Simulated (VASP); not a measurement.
# Mn3Sb (Pm-3m) in VASP: a series of runs

The runs below take Mn3Sb through single point, with r2SCAN.

Program: VASP 6.6.1. These are calculated values, not measurements. Logs are shortened: lines on timing, memory, paths and dates and some standing lists are left out, and cuts for length are marked.

## Step 1: The cell of the first run

The structure is cubic, space group Pm-3m (No. 221). The conventional cell has a = 4.035 Å, b = 4.035 Å, c = 4.035 Å, α = 90.00°, β = 90.00°, γ = 90.00°. Within 3.8 Å of Mn (site symmetry 4/mmm) lie 8 Mn at 2.85 Å and 4 Sb at 2.85 Å. Sb (site symmetry m-3m) has 12 Mn at 2.85 Å within 3.8 Å.

## Step 2: Single point, r2SCAN

File POSCAR:

```
Mn3Sb
1.0
    4.0347720000      0.0000000000      0.0000000000
    0.0000000000      4.0347720000      0.0000000000
    0.0000000000      0.0000000000      4.0347720000
Mn Sb
3 1
Direct
    0.0000000000      0.5000000000      0.5000000000
    0.5000000000      0.0000000000      0.5000000000
    0.5000000000      0.5000000000      0.0000000000
    0.0000000000      0.0000000000      0.0000000000
```

File INCAR.step1:

```
PREC     = Accurate       # precision mode
ENCUT    = 750            # plane-wave cutoff, eV
ISMEAR   = -5             # smearing method
SIGMA    = 0.1            # smearing width, eV
LREAL    = False          # projectors in reciprocal space
LASPH    = True           # aspherical terms in the spheres
NELM     = 120            # most SCF steps
NBANDS   = 38             # bands
GGA      = PE             # functional
ALGO     = Normal         # electronic algorithm
EDIFF    = 1E-5           # SCF threshold, eV
LWAVE    = True           # write WAVECAR
LCHARG   = False          # write CHGCAR
GGA_COMPAT= False
```

File INCAR.step2:

```
PREC     = Accurate       # precision mode
ENCUT    = 750            # plane-wave cutoff, eV
EDIFF    = 1E-6           # SCF threshold, eV
ISMEAR   = -5             # smearing method
SIGMA    = 0.1            # smearing width, eV
LREAL    = False          # projectors in reciprocal space
LASPH    = True           # aspherical terms in the spheres
NELM     = 120            # most SCF steps
ALGO     = Normal         # electronic algorithm
ISIF     = 2              # what is computed and relaxed
LWAVE    = False          # write WAVECAR
LCHARG   = False          # write CHGCAR
METAGGA  = R2SCAN         # meta-GGA
LMIXTAU  = True         
NBANDS   = 38             # bands
ISTART   = 1            
GGA_COMPAT= False
```

File KPOINTS:

```
Automatic mesh
0
Gamma
  5 5 5
```

Potentials or basis: VASP PAW PBE potentials, release 64 (Mn_sv, Sb_d_GW).

Launch:

```sh
$ cat potpaw_PBE.64/Mn_sv/POTCAR potpaw_PBE.64/Sb_d_GW/POTCAR > POTCAR
$ cp INCAR.step1 INCAR
$ mpirun -np 1 vasp_std > vasp.out
$ cp INCAR.step2 INCAR
$ mpirun -np 1 vasp_std > vasp.out
```

OUTCAR:

```text
PREC = Accurate
   ENCUT = 750
   EDIFF = 1E-6
   ISMEAR = -5
   LREAL = False
   LASPH = True
   NELM = 120
   ISIF = 2
   METAGGA = R2SCAN
   ISTART = 1

 ion  position               nearest neighbor table
   1  0.000  0.500  0.500-   4 2.85   4 2.85   4 2.85   4 2.85
   2  0.500  0.000  0.500-   4 2.85   4 2.85   4 2.85   4 2.85
   3  0.500  0.500  0.000-   4 2.85   4 2.85   4 2.85   4 2.85
   4  0.000  0.000  0.000-   1 2.85   2 2.85   3 2.85   1 2.85   2 2.85   1 2.85   3 2.85   1 2.85
                             2 2.85   3 2.85   2 2.85   3 2.85

  LATTYP: Found a simple cubic cell.
 ALAT       =     4.0347720000

  Lattice vectors:

 A1 = (   4.0347720000,   0.0000000000,   0.0000000000)
 A2 = (   0.0000000000,   4.0347720000,   0.0000000000)
 A3 = (   0.0000000000,   0.0000000000,   4.0347720000)

Analysis of symmetry for initial positions (statically):
=====================================================================
 Subroutine PRICEL returns:
 Original cell was already a primitive cell.

 Routine SETGRP: Setting up the symmetry group for a
 simple cubic supercell.

 Subroutine GETGRP returns: Found 48 space group operations
 (whereof 48 operations were pure point group operations)
 out of a pool of 48 trial point group operations.

The static configuration has the point symmetry O_h .

Analysis of symmetry for dynamics (positions and initial velocities):
=====================================================================
 Subroutine PRICEL returns:
 Original cell was already a primitive cell.

 Routine SETGRP: Setting up the symmetry group for a
 simple cubic supercell.

 Subroutine GETGRP returns: Found 48 space group operations
 (whereof 48 operations were pure point group operations)
 out of a pool of 48 trial point group operations.

The dynamic configuration has the point symmetry O_h .

 Subroutine INISYM returns: Found 48 space group operations
 (whereof 48 operations are pure point group operations),
 and found     1 'primitive' translations

----------------------------------------------------------------------------------------

                                     Primitive cell

  volume of cell :      65.6836

  direct lattice vectors                    reciprocal lattice vectors
     4.034772000  0.000000000  0.000000000     0.247845479  0.000000000  0.000000000
     0.000000000  4.034772000  0.000000000     0.000000000  0.247845479  0.000000000
     0.000000000  0.000000000  4.034772000     0.000000000  0.000000000  0.247845479

  length of vectors
     4.034772000  4.034772000  4.034772000     0.247845479  0.247845479  0.247845479

  position of ions in fractional coordinates (direct lattice)
     0.000000000  0.500000000  0.500000000
     0.500000000  0.000000000  0.500000000
     0.500000000  0.500000000  0.000000000
     0.000000000  0.000000000  0.000000000

  ion indices of the primitive-cell ions
   primitive index   ion index
                 1           1
                 2           2
                 3           3
                 4           4

----------------------------------------------------------------------------------------

 KPOINTS: Automatic mesh

Automatic generation of k-mesh.
 Grid dimensions read from file:
 generate k-points for:    5    5    5

 Generating k-lattice:

  Cartesian coordinates                     Fractional coordinates (reciprocal lattice)
     0.049569096  0.000000000  0.000000000     0.200000000  0.000000000  0.000000000
     0.000000000  0.049569096  0.000000000     0.000000000  0.200000000  0.000000000
     0.000000000  0.000000000  0.049569096     0.000000000  0.000000000  0.200000000

  Length of vectors
     0.049569096  0.049569096  0.049569096

  Shift w.r.t. Gamma in fractional coordinates (k-lattice)
     0.000000000  0.000000000  0.000000000

 TETIRR: Found     57 inequivalent tetrahedra from      750

 Subroutine IBZKPT returns following result:
 ===========================================

 Found     10 irreducible k-points:

 Following reciprocal coordinates:
            Coordinates               Weight
  0.000000  0.000000  0.000000      1.000000
  0.200000  0.000000  0.000000      6.000000
  0.400000  0.000000  0.000000      6.000000
  0.200000  0.200000  0.000000     12.000000
  0.400000  0.200000  0.000000     24.000000
  0.400000  0.400000  0.000000     12.000000
  0.200000  0.200000  0.200000      8.000000
  0.400000  0.200000  0.200000     24.000000
  0.400000  0.400000  0.200000     24.000000
  0.400000  0.400000  0.400000      8.000000
   k-points           NKPTS =     10   k-points in BZ     NKDIM =     10   number of bands    NBANDS=     38
   number of dos      NEDOS =    301   number of ions     NIONS =      4
   total plane-waves  NPLWV =  46656
   dimension x,y,z NGX =    36 NGY =   36 NGZ =   36
   dimension x,y,z NGXF=    72 NGYF=   72 NGZF=   72
   ions per type =               3   1
   NGX,Y,Z   is equivalent  to a cutoff of  14.83, 14.83, 14.83 a.u.
   NGXF,Y,Z  is equivalent  to a cutoff of  29.67, 29.67, 29.67 a.u.
 SYSTEM =  unknown system
   PREC   = accura    normal or accurate (medium, high low for compatibility)
   ISTART =      1    job   : 0-new  1-cont  2-samecut
   ICHARG =      0    charge: 1-file 2-atom 10-const
   ISPIN  =      1    spin polarized calculation?
   LNONCOLLINEAR =      F non collinear calculations
   LSORBIT =      F    spin-orbit coupling
   LASPH  =      T    aspherical Exc in radial PAW
   ENCUT  =  750.0 eV  55.12 Ry    7.42 a.u.   9.01  9.01  9.01*2*pi/ulx,y,z
   NELM   =    120;   NELMIN=  2; NELMDL=  0     # of ELM steps
   EDIFF  = 0.1E-05   stopping-criterion for ELM
   LREAL  =      F    real-space projection
   EDIFFG = 0.1E-04   stopping-criterion for IOM
   NSW    =      0    number of steps for IOM
   IBRION =     -1    ionic relax: 0-MD 1-quasi-New 2-CG
   NFREE  =      0    steps in history (QN), initial steepest desc. (CG)
   ISIF   =      2    stress and relaxation
   ISYM   =      2    0-nonsym 1-usesym 2-fastsym
   POTIM  = 0.5000    time-step for ionic-motion
   TEBEG  =    0.0;   TEEND  =   0.0 temperature during run
   PSTRESS=    0.0 pullay stress
   NELECT =      60.0000    total number of electrons
   NUPDOWN=      -1.0000    fix difference up-down
   EMIN   =  10.00;   EMAX   =-10.00  energy-range for DOS
   EFERMI =   0.00;   METHOD = LEGACY
   ISMEAR =    -5;   SIGMA  =   0.10  broadening in eV -4-tet -1-fermi 0-gaus
   EFERMI_NEDOS =   21; number of points for ismear=-14 and -15
   IALGO  =     38    algorithm
   IMIX   =      4    mixing-type and parameters
     AMIX     =   0.40;   BMIX     =  1.00
     AMIX_MAG =   1.60;   BMIX_MAG =  1.00
  volume/ion in A,a.u.               =      16.42       110.81
  Fermi-wavevector in a.u.,A,eV,Ry     =   1.588448  3.001731 34.329758  2.523166
  Thomas-Fermi vector in A             =   2.687450
   LORBIT       =      0    0 simple, 1 ext, 2 COOP (PROOUT), +10 PAW based schemes
   METAGGA = R2SCAN    functional components
   LHFCALC =     F    Hartree Fock is set to
   AEXX    =    0.0000 exact exchange contribution
   IVDW    =     0    specifies the selected vdW correction
   LEPSILON=     F    determine dielectric tensor
   LRPA    =     F    only Hartree local field effects (RPA)
 non-spin polarized calculation
 Fermi weights with tetrahedron method with Bloechl corrections
  energy-cutoff  :      750.00
  volume of cell :       65.68
 maximum number of plane-waves:      3084
   NGX = 19   NGY = 19   NGZ = 19

 number of electron      60.0000038 magnetization

 Free energy of the ion-electron system (eV)
  ---------------------------------------------------
  ext. energy  EPLUGINS =         0.00000000
  ---------------------------------------------------
  free energy    TOTEN  =       -65.15996445 eV

  energy without entropy =      -65.15996445  energy(sigma->0) =      -65.15996445

 E-fermi :   9.1907     XC(G=0): -13.1405

 val. band max:        9.1908132209   @ k =   0.2000   0.2000   0.0000
 cond. band min:       9.1782795923   @ k =   0.4000   0.0000   0.0000
 fundamental gap:     -0.0125336286
 Fermi energy:         9.1907111961

 k-point     1 :       0.0000    0.0000    0.0000
  band No.  band energies     occupation
      1     -72.9717      2.00000
      2     -72.9449      2.00000
      3     -72.9449      2.00000
      4     -40.5030      2.00000
      5     -40.5030      2.00000
      6     -40.5030      2.00000
[... 30 lines left out ...]
     37      11.5075      0.00000
     38      15.1747      0.00000

 k-point     2 :       0.2000    0.0000    0.0000
  band No.  band energies     occupation
      1     -72.9695      2.00000
      2     -72.9471      2.00000
      3     -72.9449      2.00000
      4     -40.4963      2.00000
      5     -40.4963      2.00000
      6     -40.4925      2.00000
[... 30 lines left out ...]
     37      12.1593      0.00000
     38      15.1159      0.00000

 k-point     3 :       0.4000    0.0000    0.0000
  band No.  band energies     occupation
      1     -72.9642      2.00000
      2     -72.9523      2.00000
      3     -72.9449      2.00000
      4     -40.4822      2.00000
      5     -40.4822      2.00000
      6     -40.4682      2.00000
[... 30 lines left out ...]
     37      11.9711      0.00000
     38      14.4684      0.00000

 k-point     4 :       0.2000    0.2000    0.0000
  band No.  band energies     occupation
      1     -72.9674      2.00000
      2     -72.9479      2.00000
      3     -72.9461      2.00000
      4     -40.4995      2.00000
      5     -40.4894      2.00000
      6     -40.4773      2.00000
[... 30 lines left out ...]
     37      13.0046      0.00000
     38      14.0036      0.00000

 k-point     5 :       0.4000    0.2000    0.0000
  band No.  band energies     occupation
      1     -72.9625      2.00000
      2     -72.9524      2.00000
      3     -72.9465      2.00000
      4     -40.4900      2.00000
      5     -40.4748      2.00000
      6     -40.4710      2.00000
[... 30 lines left out ...]
     37      12.0955      0.00000
     38      13.2360      0.00000

 k-point     6 :       0.4000    0.4000    0.0000
  band No.  band energies     occupation
      1     -72.9581      2.00000
      2     -72.9529      2.00000
      3     -72.9503      2.00000
      4     -40.5026      2.00000
      5     -40.4683      2.00000
      6     -40.4585      2.00000
[... 30 lines left out ...]
     37      12.9053      0.00000
     38      13.5931      0.00000

 k-point     7 :       0.2000    0.2000    0.2000
  band No.  band energies     occupation
      1     -72.9655      2.00000
      2     -72.9479      2.00000
      3     -72.9479      2.00000
      4     -40.5057      2.00000
      5     -40.4783      2.00000
      6     -40.4783      2.00000
[... 30 lines left out ...]
     37      13.5510      0.00000
     38      14.8816      0.00000

 k-point     8 :       0.4000    0.2000    0.2000
  band No.  band energies     occupation
      1     -72.9610      2.00000
      2     -72.9524      2.00000
      3     -72.9479      2.00000
      4     -40.4985      2.00000
      5     -40.4808      2.00000
      6     -40.4800      2.00000
[... 30 lines left out ...]
     37      11.8321      0.00000
     38      13.5921      0.00000

 k-point     9 :       0.4000    0.4000    0.2000
  band No.  band energies     occupation
      1     -72.9574      2.00000
      2     -72.9529      2.00000
      3     -72.9510      2.00000
      4     -40.5036      2.00000
      5     -40.4934      2.00000
      6     -40.4819      2.00000
[... 30 lines left out ...]
     37      11.1322      0.00000
     38      14.0941      0.00000

 k-point    10 :       0.4000    0.4000    0.4000
  band No.  band energies     occupation
      1     -72.9554      2.00000
      2     -72.9529      2.00000
      3     -72.9529      2.00000
      4     -40.5111      2.00000
      5     -40.5009      2.00000
      6     -40.5009      2.00000
[... 30 lines left out ...]
     37      10.4074      0.00000
     38      13.2955      0.00000

------------------------ aborting loop because EDIFF is reached ----------------------------------------

  FORCE on cell =-STRESS in cart. coord.  units (eV):
  Direction    XX          YY          ZZ          XY          YZ          ZX
  --------------------------------------------------------------------------------------
  -------------------------------------------------------------------------------------
  Total      -12.6336450    -12.6336450    -12.6336450     -0.0000000      0.0000000     -0.0000000
  in kB     -308.1642512   -308.1642512   -308.1642512     -0.0000000      0.0000000     -0.0000000
  external PRESSURE =    -308.1642512 kB  Pullay stress =       0.0000000 kB

 VOLUME and BASIS-vectors are now :
 -----------------------------------------------------------------------------
  energy-cutoff  :      750.00
  volume of cell :       65.68
      direct lattice vectors                 reciprocal lattice vectors
     4.034772000  0.000000000  0.000000000     0.247845479  0.000000000  0.000000000
     0.000000000  4.034772000  0.000000000     0.000000000  0.247845479  0.000000000
     0.000000000  0.000000000  4.034772000     0.000000000  0.000000000  0.247845479

 POSITION                                       TOTAL-FORCE (eV/Angst)
 -----------------------------------------------------------------------------------
      0.00000      2.01739      2.01739         0.000000      0.000000      0.000000
      2.01739      0.00000      2.01739         0.000000      0.000000      0.000000
      2.01739      2.01739      0.00000         0.000000      0.000000      0.000000
      0.00000      0.00000      0.00000         0.000000      0.000000      0.000000
 -----------------------------------------------------------------------------------
    total drift:                                0.000000      0.000000      0.000000

  FREE ENERGIE OF THE ION-ELECTRON SYSTEM (eV)
  ---------------------------------------------------
  free  energy   TOTEN  =       -65.1599644491 eV

  energy  without entropy=      -65.1599644491  energy(sigma->0) =      -65.15996445
```

Wall time 11 min (1 thread of AMD EPYC 7R43 (Zen 3), shared host); peak memory 0.22 GiB.

Results:

```yaml
Free_energy: -65.1600 eV
Pressure: -30.8 GPa
Band_gap_on_the_k_mesh: zero (bands 30 and 31 overlap by 0.27 eV)
```

Caveat: the cell stands under tension; the PAW data sets were made with another functional, which shifts forces and pressure a little; spin-orbit coupling is left out, which moves the levels of the heavy elements; the run has no spin polarisation; tetrahedron occupations give inexact forces and stress in metals.

## Step 3: Single point, r2SCAN

POSCAR is that of step 2.

File INCAR.step1:

```
SYSTEM = Mn3Sb
  PREC = Accurate
  ENCUT = 750
  ISMEAR = -5
  SIGMA = 0.1
  LREAL = .FALSE.
  LASPH = .TRUE.
  NELM = 120
  NBANDS = 38
  GGA = PE
  ALGO = Normal
  EDIFF = 1E-5
  LWAVE = .TRUE.
  LCHARG = .FALSE.
  GGA_COMPAT = .FALSE.
```

File INCAR.step2:

```
SYSTEM = Mn3Sb
  PREC = Accurate
  ENCUT = 750
  EDIFF = 1E-6
  ISMEAR = -5
  SIGMA = 0.1
  LREAL = .FALSE.
  LASPH = .TRUE.
  NELM = 120
  ALGO = Normal
  ISIF = 2
  LWAVE = .FALSE.
  LCHARG = .FALSE.
  METAGGA = R2SCAN
  LMIXTAU = .TRUE.
  NBANDS = 38
  ISTART = 1
  GGA_COMPAT = .FALSE.
```

File KPOINTS:

```
Automatic mesh
0
G
  5 5 5
  0 0 0
```

Potentials or basis: VASP PAW PBE potentials, release 64 (Mn_sv, Sb_d_GW).

Launch:

```sh
$ cat potpaw_PBE.64/Mn_sv/POTCAR potpaw_PBE.64/Sb_d_GW/POTCAR > POTCAR
$ cp INCAR.step1 INCAR
$ mpirun -np 1 vasp_std > vasp.out
$ cp INCAR.step2 INCAR
$ mpirun -np 1 vasp_std > vasp.out
```

Wall time 11 min (1 thread of AMD EPYC 7R43 (Zen 3), shared host); peak memory 0.22 GiB.

The run converged. Its results:

* Free energy: -65.1600 eV
* Pressure: -30.8 GPa
* Band gap on the k mesh: zero (bands 30 and 31 overlap by 0.27 eV)

Levels at points of the mesh, in eV from the Fermi level:
```tsv
k point	band 27	band 28	band 29	band 30	band 31	band 32	band 33	band 34
(0.00, 0.00, 0.00)	-1.92	-0.14	-0.14	-0.14	0.50	0.50	0.61	1.04
```

Caveat: the cell stands under tension; the PAW data sets were made with another functional, which shifts forces and pressure a little; spin-orbit coupling is left out, which moves the levels of the heavy elements; the run has no spin polarisation; tetrahedron occupations give inexact forces and stress in metals. Spin polarisation is off, so any magnetic state and its effect on volume and gap are missing.
